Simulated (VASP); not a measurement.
# HfS2 (P-3m1) in VASP: a series of runs

The runs below take HfS2 through equation of state, with PBE.

Program: VASP 6.6.1. These are calculated values, not measurements. Logs are shortened: lines on timing, memory, paths and dates and some standing lists are left out, and cuts for length are marked.

## Step 1: The cell of the first run

The structure is trigonal, space group P-3m1 (No. 164). Conventional cell: a = 3.640 Å, b = 3.640 Å, c = 6.056 Å, α = 90.00°, β = 90.00°, γ = 120.00°. Within 3.4 Å of Hf (site symmetry -3m) lie 6 S at 2.54 Å. S (site symmetry 3m) has 3 Hf at 2.54 Å within 3.4 Å.

## Step 2: Equation of state, PBE

Contents of POSCAR.step1:

```
HfS2
1.0
    3.5398967127      0.0000000000      0.0000000000
   -1.7699483563      3.0656404799      0.0000000000
    0.0000000000      0.0000000000      5.8895723948
Hf S
1 2
Direct
    0.0000000000      0.0000000000      0.0000000000
    0.3333333333      0.6666666667      0.2360479500
    0.6666666667      0.3333333333      0.7639520500
```

Contents of POSCAR.step2:

```
HfS2
1.0
    3.5904734989      0.0000000000      0.0000000000
   -1.7952367494      3.1094412616      0.0000000000
    0.0000000000      0.0000000000      5.9737205122
Hf S
1 2
Direct
    0.0000000000      0.0000000000      0.0000000000
    0.3333333333      0.6666666667      0.2360479500
    0.6666666667      0.3333333333      0.7639520500
```

Contents of POSCAR.step3:

```
HfS2
1.0
    3.6396641800      0.0000000000      0.0000000000
   -1.8198320900      3.1520416411      0.0000000000
    0.0000000000      0.0000000000      6.0555624700
Hf S
1 2
Direct
    0.0000000000      0.0000000000      0.0000000000
    0.3333333333      0.6666666667      0.2360479500
    0.6666666667      0.3333333333      0.7639520500
```

Contents of POSCAR.step4:

```
HfS2
1.0
    3.6875599907      0.0000000000      0.0000000000
   -1.8437799954      3.1935206299      0.0000000000
    0.0000000000      0.0000000000      6.1352500619
Hf S
1 2
Direct
    0.0000000000      0.0000000000      0.0000000000
    0.3333333333      0.6666666667      0.2360479500
    0.6666666667      0.3333333333      0.7639520500
```

Contents of POSCAR.step5:

```
HfS2
1.0
    3.7342429211      0.0000000000      0.0000000000
   -1.8671214605      3.2339492335      0.0000000000
    0.0000000000      0.0000000000      6.2129197004
Hf S
1 2
Direct
    0.0000000000      0.0000000000      0.0000000000
    0.3333333333      0.6666666667      0.2360479500
    0.6666666667      0.3333333333      0.7639520500
```

Contents of INCAR:

```
SYSTEM = HfS2
ALGO = Normal ; EDIFF = 1E-6
EFERMI = MIDGAP ; ENCUT = 340
GGA = PE ; GGA_COMPAT = .FALSE.
ISIF = 2 ; ISMEAR = 0
KPAR = 2 ; LASPH = .TRUE.
LCHARG = .FALSE. ; LREAL = .FALSE.
LWAVE = .FALSE. ; NELM = 120
NSW = 0 ; PREC = Accurate
SIGMA = 0.03
```

Contents of KPOINTS:

```
Automatic mesh
0
Gamma
  7 7 4
  0 0 0
```

Potentials or basis: VASP PAW PBE potentials, release 64 (Hf_pv, S).

Started as:

```console
cat potpaw_PBE.64/Hf_pv/POTCAR potpaw_PBE.64/S/POTCAR > POTCAR
cp POSCAR.step1 POSCAR
mpirun -np 2 vasp_std > vasp.out
cp POSCAR.step2 POSCAR
mpirun -np 2 vasp_std > vasp.out
cp POSCAR.step3 POSCAR
mpirun -np 2 vasp_std > vasp.out
cp POSCAR.step4 POSCAR
mpirun -np 2 vasp_std > vasp.out
cp POSCAR.step5 POSCAR
mpirun -np 2 vasp_std > vasp.out
```

OUTCAR:

```text
SYSTEM = HfS2
   EDIFF = 1E-6
   EFERMI = MIDGAP
   ENCUT = 340
   GGA = PE
   ISIF = 2
   ISMEAR = 0
   LASPH = .TRUE.
   LREAL = .FALSE.
   NELM = 120
   NSW = 0
   PREC = Accurate

 Found     28 irreducible k-points:

 Following reciprocal coordinates:
            Coordinates               Weight
  0.000000  0.000000  0.000000      1.000000
  0.142857  0.000000  0.000000      6.000000
  0.285714  0.000000  0.000000      6.000000
  0.428571  0.000000  0.000000      6.000000
  0.142857  0.142857  0.000000      6.000000
  0.285714  0.142857  0.000000     12.000000
   k-points           NKPTS =     28   k-points in BZ     NKDIM =     28   number of bands    NBANDS=     15
   number of dos      NEDOS =    301   number of ions     NIONS =      3
   total plane-waves  NPLWV =  23040
   dimension x,y,z NGX =    24 NGY =   24 NGZ =   40
   dimension x,y,z NGXF=    48 NGYF=   48 NGZF=   80
   ions per type =               1   2
   NGX,Y,Z   is equivalent  to a cutoff of  10.68, 10.68, 10.70 a.u.
   NGXF,Y,Z  is equivalent  to a cutoff of  21.37, 21.37, 21.41 a.u.
 SYSTEM =  HfS2
   PREC   = accura    normal or accurate (medium, high low for compatibility)
   ISTART =      0    job   : 0-new  1-cont  2-samecut
   ICHARG =      2    charge: 1-file 2-atom 10-const
   ISPIN  =      1    spin polarized calculation?
   LNONCOLLINEAR =      F non collinear calculations
   LSORBIT =      F    spin-orbit coupling
   LASPH  =      T    aspherical Exc in radial PAW
   ENCUT  =  340.0 eV  24.99 Ry    5.00 a.u.   5.61  5.61  9.34*2*pi/ulx,y,z
   NELM   =    120;   NELMIN=  2; NELMDL=  0     # of ELM steps
   EDIFF  = 0.1E-05   stopping-criterion for ELM
   LREAL  =      F    real-space projection
   EDIFFG = 0.1E-04   stopping-criterion for IOM
   NSW    =      0    number of steps for IOM
   IBRION =     -1    ionic relax: 0-MD 1-quasi-New 2-CG
   NFREE  =      0    steps in history (QN), initial steepest desc. (CG)
   ISIF   =      2    stress and relaxation
   ISYM   =      2    0-nonsym 1-usesym 2-fastsym
   POTIM  = 0.5000    time-step for ionic-motion
   TEBEG  =    0.0;   TEEND  =   0.0 temperature during run

   SCALEE = 1.0000    scale energy and forces
   PSTRESS=    0.0 pullay stress
   NELECT =      22.0000    total number of electrons
   NUPDOWN=      -1.0000    fix difference up-down
   EMIN   =  10.00;   EMAX   =-10.00  energy-range for DOS
   EFERMI =   0.00;   METHOD = MIDGAP
   ISMEAR =     0;   SIGMA  =   0.03  broadening in eV -4-tet -1-fermi 0-gaus
   EFERMI_NEDOS =   21; number of points for ismear=-14 and -15
   IALGO  =     38    algorithm
   IMIX   =      4    mixing-type and parameters
     AMIX     =   0.40;   BMIX     =  1.00
     AMIX_MAG =   1.60;   BMIX_MAG =  1.00
  volume/ion in A,a.u.               =      25.01       168.77
  Fermi-wavevector in a.u.,A,eV,Ry     =   1.087607  2.055279 16.094174  1.182888
  Thomas-Fermi vector in A             =   2.223770
   LORBIT       =      0    0 simple, 1 ext, 2 COOP (PROOUT), +10 PAW based schemes
   GGA     = PE    functional components
   LHFCALC =     F    Hartree Fock is set to
   AEXX    =    0.0000 exact exchange contribution
   IVDW    =     0    specifies the selected vdW correction
   LEPSILON=     F    determine dielectric tensor
   LRPA    =     F    only Hartree local field effects (RPA)

   CSHIFT  =0.1000    complex shift for real part using Kramers Kronig

   OMEGAMAX=  -1.0    maximum frequency
 non-spin polarized calculation
 Gauss-broadening in eV      SIGMA  =   0.03
  energy-cutoff  :      340.00
  volume of cell :       75.03
 maximum number of plane-waves:      1099
 NGX is ok and might be reduce to    24
   NGX = 11   NGY = 11   NGZ = 19

 number of electron      21.9999999 magnetization

 Free energy of the ion-electron system (eV)
  ---------------------------------------------------
  ext. energy  EPLUGINS =         0.00000000
  ---------------------------------------------------
  free energy    TOTEN  =       -22.83211513 eV

  energy without entropy =      -22.83211513  energy(sigma->0) =      -22.83211513

 E-fermi :   2.8650     XC(G=0):  -9.0783

 val. band max:        2.2093158316   @ k =   0.1429   0.0000   0.0000
 cond. band min:       3.5207599366   @ k =   0.4286   0.0000   0.5000
 fundamental gap:      1.3114441050
 Fermi energy:         2.8650378841

 k-point     1 :       0.0000    0.0000    0.0000
  band No.  band energies     occupation
      1     -28.7052      2.00000
      2     -28.6098      2.00000
      3     -28.6098      2.00000
      4     -10.3557      2.00000
      5      -8.9587      2.00000
      6      -1.9441      2.00000
      7      -0.2626      2.00000
      8      -0.2626      2.00000
      9       2.1631      2.00000
     10       2.1631      2.00000
     11       2.1840      2.00000
     12       4.2436      0.00000
     13       4.2436      0.00000
     14       4.8240      0.00000
     15       7.2903      0.00000

 k-point     2 :       0.1429    0.0000    0.0000
  band No.  band energies     occupation
      1     -28.7005      2.00000
      2     -28.6351      2.00000
      3     -28.6156      2.00000
      4     -10.1581      2.00000
      5      -8.9813      2.00000
      6      -1.6962      2.00000
      7      -0.4949      2.00000
      8      -0.1605      2.00000
      9       1.0274      2.00000
     10       1.7422      2.00000
     11       2.2093      2.00000
     12       4.1948      0.00000
     13       4.7669      0.00000
     14       5.1696      0.00000
     15       7.0799      0.00000

 k-point     3 :       0.2857    0.0000    0.0000
  band No.  band energies     occupation
      1     -28.6933      2.00000
      2     -28.6880      2.00000
      3     -28.6286      2.00000
      4      -9.6776      2.00000
      5      -9.0250      2.00000
      6      -1.3162      2.00000
      7      -0.6817      2.00000
      8      -0.3732      2.00000
      9       0.0068      2.00000
     10       1.2248      2.00000
     11       1.6808      2.00000
     12       3.8451      0.00000
     13       5.4966      0.00000
     14       5.7579      0.00000
     15       7.5849      0.00000

 k-point     4 :       0.4286    0.0000    0.0000
  band No.  band energies     occupation
      1     -28.7360      2.00000
      2     -28.6813      2.00000
      3     -28.6389      2.00000
      4      -9.2993      2.00000
      5      -8.9886      2.00000
      6      -2.0406      2.00000
      7      -0.4909      2.00000
      8      -0.0494      2.00000
      9       0.0226      2.00000
     10       0.8325      2.00000
     11       1.0665      2.00000
     12       3.6094      0.00000
     13       5.9506      0.00000
     14       6.0425      0.00000
     15       8.1166      0.00000

 k-point     5 :       0.1429    0.1429    0.0000
  band No.  band energies     occupation
      1     -28.6930      2.00000
      2     -28.6721      2.00000
      3     -28.6286      2.00000
      4      -9.8147      2.00000
      5      -9.0167      2.00000
      6      -1.2803      2.00000
      7      -0.6892      2.00000
      8      -0.2530      2.00000
      9       0.1766      2.00000
     10       1.0148      2.00000
     11       1.9510      2.00000
     12       4.4656      0.00000
     13       4.8048      0.00000
     14       5.7894      0.00000
     15       7.0625      0.00000

 k-point     6 :       0.2857    0.1429    0.0000
  band No.  band energies     occupation
      1     -28.7152      2.00000
      2     -28.6834      2.00000
      3     -28.6475      2.00000
      4      -9.3489      2.00000
      5      -9.0413      2.00000
      6      -1.5207      2.00000
      7      -0.7023      2.00000
      8      -0.3048      2.00000
      9       0.0023      2.00000
     10       0.5426      2.00000
     11       1.2768      2.00000
     12       4.3040      0.00000
     13       5.4140      0.00000
     14       6.1125      0.00000
     15       7.2052      0.00000

 [... further k-points ...]

------------------------ aborting loop because EDIFF is reached ----------------------------------------

  FORCE on cell =-STRESS in cart. coord.  units (eV):
  Direction    XX          YY          ZZ          XY          YZ          ZX
  --------------------------------------------------------------------------------------
  -------------------------------------------------------------------------------------
  Total       -2.7090138     -2.7090138     -1.7973145     -0.0000000      0.0000000      0.0000000
  in kB      -57.8482599    -57.8482599    -38.3798397     -0.0000000      0.0000000      0.0000000
  external PRESSURE =     -51.3587865 kB  Pullay stress =       0.0000000 kB

 VOLUME and BASIS-vectors are now :
 -----------------------------------------------------------------------------
  energy-cutoff  :      340.00
  volume of cell :       75.03
      direct lattice vectors                 reciprocal lattice vectors
     3.734242921  0.000000000  0.000000000     0.267791898  0.154609724  0.000000000
    -1.867121460  3.233949234  0.000000000     0.000000000  0.309219449  0.000000000
     0.000000000  0.000000000  6.212919700     0.000000000  0.000000000  0.160954921

 POSITION                                       TOTAL-FORCE (eV/Angst)
 -----------------------------------------------------------------------------------
      0.00000      0.00000      0.00000         0.000000     -0.000000      0.000000
     -0.00000      2.15597      1.46655        -0.000000     -0.000000     -0.703430
      1.86712      1.07798      4.74637         0.000000      0.000000      0.703430
 -----------------------------------------------------------------------------------
    total drift:                               -0.000000     -0.000000      0.000000

  FREE ENERGIE OF THE ION-ELECTRON SYSTEM (eV)
  ---------------------------------------------------
  free  energy   TOTEN  =       -22.8321151273 eV

  energy  without entropy=      -22.8321151273  energy(sigma->0) =      -22.83211513
```

Run time: 2.5 min. Hardware: 2 MPI ranks of AMD EPYC, shared host; peak memory 0.13 GiB.

Results:

```
Equilibrium volume                        : 23.50 Å³/atom
Bulk modulus at fixed shape and positions : 92 GPa
Pressure derivative of the bulk modulus   : 4.0 (rough: it moves with the points fitted)
```

Energy against volume, from the lowest point:
```csv
volume (Å³/atom),energy (meV/atom)
21.305,68.25
22.231,20.27
23.157,0.00
24.084,2.45
25.010,23.56
```

Caveat: the cell was scaled at fixed shape and fractional positions, which overstates the stiffness of a crystal with free parameters, most of all of layers and chains; spin-orbit coupling is left out, which moves the levels of the heavy elements; this functional lacks dispersion, which binds layers or chains, so the pressure and a relaxed spacing across them are unreliable.

## Step 3: Equation of state, PBE

Contents of POSCAR.step1:

```
HfS2
1.0
    3.5270242473      0.0000000000      0.0000000000
   -1.7635121236      3.0544925979      0.0000000000
    0.0000000000      0.0000000000      5.8681555788
Hf S
1 2
Direct
    0.0000000000      0.0000000000      0.0000000000
    0.3333333333      0.6666666667      0.2360479500
    0.6666666667      0.3333333333      0.7639520500
```

Contents of POSCAR.step2:

```
HfS2
1.0
    3.5653644711      0.0000000000      0.0000000000
   -1.7826822356      3.0876962057      0.0000000000
    0.0000000000      0.0000000000      5.9319448761
Hf S
1 2
Direct
    0.0000000000      0.0000000000      0.0000000000
    0.3333333333      0.6666666667      0.2360479500
    0.6666666667      0.3333333333      0.7639520500
```

Contents of POSCAR.step3:

```
HfS2
1.0
    3.6028973816      0.0000000000      0.0000000000
   -1.8014486908      3.1202006597      0.0000000000
    0.0000000000      0.0000000000      5.9943909900
Hf S
1 2
Direct
    0.0000000000      0.0000000000      0.0000000000
    0.3333333333      0.6666666667      0.2360479500
    0.6666666667      0.3333333333      0.7639520500
```

Contents of POSCAR.step4:

```
HfS2
1.0
    3.6396641800      0.0000000000      0.0000000000
   -1.8198320900      3.1520416411      0.0000000000
    0.0000000000      0.0000000000      6.0555624700
Hf S
1 2
Direct
    0.0000000000      0.0000000000      0.0000000000
    0.3333333333      0.6666666667      0.2360479500
    0.6666666667      0.3333333333      0.7639520500
```

Contents of POSCAR.step5:

```
HfS2
1.0
    3.6757028028      0.0000000000      0.0000000000
   -1.8378514014      3.1832520039      0.0000000000
    0.0000000000      0.0000000000      6.1155224335
Hf S
1 2
Direct
    0.0000000000      0.0000000000      0.0000000000
    0.3333333333      0.6666666667      0.2360479500
    0.6666666667      0.3333333333      0.7639520500
```

Contents of POSCAR.step6:

```
HfS2
1.0
    3.7110482672      0.0000000000      0.0000000000
   -1.8555241336      3.2138620741      0.0000000000
    0.0000000000      0.0000000000      6.1743291414
Hf S
1 2
Direct
    0.0000000000      0.0000000000      0.0000000000
    0.3333333333      0.6666666667      0.2360479500
    0.6666666667      0.3333333333      0.7639520500
```

Contents of POSCAR.step7:

```
HfS2
1.0
    3.7457329717      0.0000000000      0.0000000000
   -1.8728664858      3.2438999093      0.0000000000
    0.0000000000      0.0000000000      6.2320364969
Hf S
1 2
Direct
    0.0000000000      0.0000000000      0.0000000000
    0.3333333333      0.6666666667      0.2360479500
    0.6666666667      0.3333333333      0.7639520500
```

Edit INCAR of step 2 so:

```diff
@@ -1,4 +1,4 @@
 SYSTEM = HfS2
-ALGO = Normal ; EDIFF = 1E-6
-EFERMI = MIDGAP ; ENCUT = 340
+ALGO = Normal ; EDIFF = 1E-7
+EFERMI = MIDGAP ; ENCUT = 690
 GGA = PE ; GGA_COMPAT = .FALSE.
```

Contents of KPOINTS:

```
Automatic mesh
0
Gamma
  11 11 6
  0 0 0
```

Potentials or basis: VASP PAW PBE potentials, release 64 (Hf_pv, S).

Started as:

```console
cat potpaw_PBE.64/Hf_pv/POTCAR potpaw_PBE.64/S/POTCAR > POTCAR
cp POSCAR.step1 POSCAR
mpirun -np 2 vasp_std > vasp.out
cp POSCAR.step2 POSCAR
mpirun -np 2 vasp_std > vasp.out
cp POSCAR.step3 POSCAR
mpirun -np 2 vasp_std > vasp.out
cp POSCAR.step4 POSCAR
mpirun -np 2 vasp_std > vasp.out
cp POSCAR.step5 POSCAR
mpirun -np 2 vasp_std > vasp.out
cp POSCAR.step6 POSCAR
mpirun -np 2 vasp_std > vasp.out
cp POSCAR.step7 POSCAR
mpirun -np 2 vasp_std > vasp.out
```

It took 23 min on 2 MPI ranks of AMD EPYC, shared host; peak memory 0.29 GiB.

The run converged. Its results:

```
Equilibrium volume                        : 23.48 Å³/atom
Bulk modulus at fixed shape and positions : 92 GPa
Pressure derivative of the bulk modulus   : 4.1
```

Energy against volume, from the lowest point:
```tsv
volume (Å³/atom)	energy (meV/atom)
21.073	84.01
21.768	39.61
22.463	12.41
23.157	0.00
23.852	0.32
24.547	11.60
25.241	32.31
```

Caveat: the cell was scaled at fixed shape and fractional positions, which overstates the stiffness of a crystal with free parameters, most of all of layers and chains; spin-orbit coupling is left out, which moves the levels of the heavy elements; this functional lacks dispersion, which binds layers or chains, so the pressure and a relaxed spacing across them are unreliable.
